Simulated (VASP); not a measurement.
A run of VASP 6.6.1 is set up as follows.

The input POSCAR:

```
BeS
1.0
    0.0898538628      2.4267878440      2.4267878440
    2.4267878440      0.0898538628      2.4267878440
    2.4267878440      2.4267878440      0.0898538628
Be S
1 1
Direct
    0.0021169931      0.0021169931      0.0021169931
    0.2478830069      0.2478830069      0.2478830069
```

The input INCAR.step1:

```
SYSTEM = BeS
PREC     = Accurate       ! precision mode
ENCUT    = 520            ! plane-wave cutoff, eV
EDIFF    = 1E-5           ! SCF threshold, eV
ISMEAR   = 0              ! smearing method
SIGMA    = 0.01           ! smearing width, eV
LREAL    = .False.        ! projectors in reciprocal space
LASPH    = .True.         ! aspherical terms in the spheres
NELM     = 80             ! most SCF steps
ALGO     = Normal         ! electronic algorithm
ISIF     = 2              ! what is computed and relaxed
LWAVE    = .True.         ! write WAVECAR
GGA      = PE             ! functional
NBANDS   = 11             ! bands
```

File INCAR.step2:

```
SYSTEM = BeS
PREC     = Accurate       ! precision mode
ENCUT    = 520            ! plane-wave cutoff, eV
EDIFF    = 1E-7           ! SCF threshold, eV
ISMEAR   = 0              ! smearing method
SIGMA    = 0.01           ! smearing width, eV
LREAL    = .False.        ! projectors in reciprocal space
LASPH    = .True.         ! aspherical terms in the spheres
NELM     = 80             ! most SCF steps
ALGO     = Normal         ! electronic algorithm
ISIF     = 2              ! what is computed and relaxed
LWAVE    = .False.        ! write WAVECAR
LCHARG   = .True.         ! write CHGCAR
GGA      = PE             ! functional
LHFCALC  = .True.         ! exact exchange
HFSCREEN = 0.2079         ! screening, 1/A
PRECFOCK = Normal       
LELF     = .True.         ! ELF
LVHAR    = .True.       
ISTART   = 1            
NBANDS   = 11             ! bands
```

File KPOINTS:

```
regular mesh
0
Gamma
  6 6 6
  0 0 0
```

Potentials or basis: VASP PAW PBE potentials, release 64 (Be, S).

Command:

```bash
$ cat potpaw_PBE.64/Be/POTCAR potpaw_PBE.64/S/POTCAR > POTCAR
$ cp INCAR.step1 INCAR
$ mpirun -np 1 vasp_std > vasp.out
$ cp INCAR.step2 INCAR
$ mpirun -np 1 vasp_std > vasp.out
```

(1) What does it give for the band gap on the k mesh?

(2) Predict the pressure.

Results:

(1) 3.68 eV, indirect (least direct gap 5.85 eV).

(2) 6.2 GPa.

Caveat: the cell differs from its parent crystal (epitaxial 111 strain -4.0%); the PAW data sets were made with another functional, which shifts forces and pressure a little.

Cost: a run of the HSE06 single point behind this (2 atoms in its input) took 7.8 min of wall time on one MPI rank of Intel Xeon 6975P-C (Granite Rapids). The host was shared with other jobs, which can slow a run.
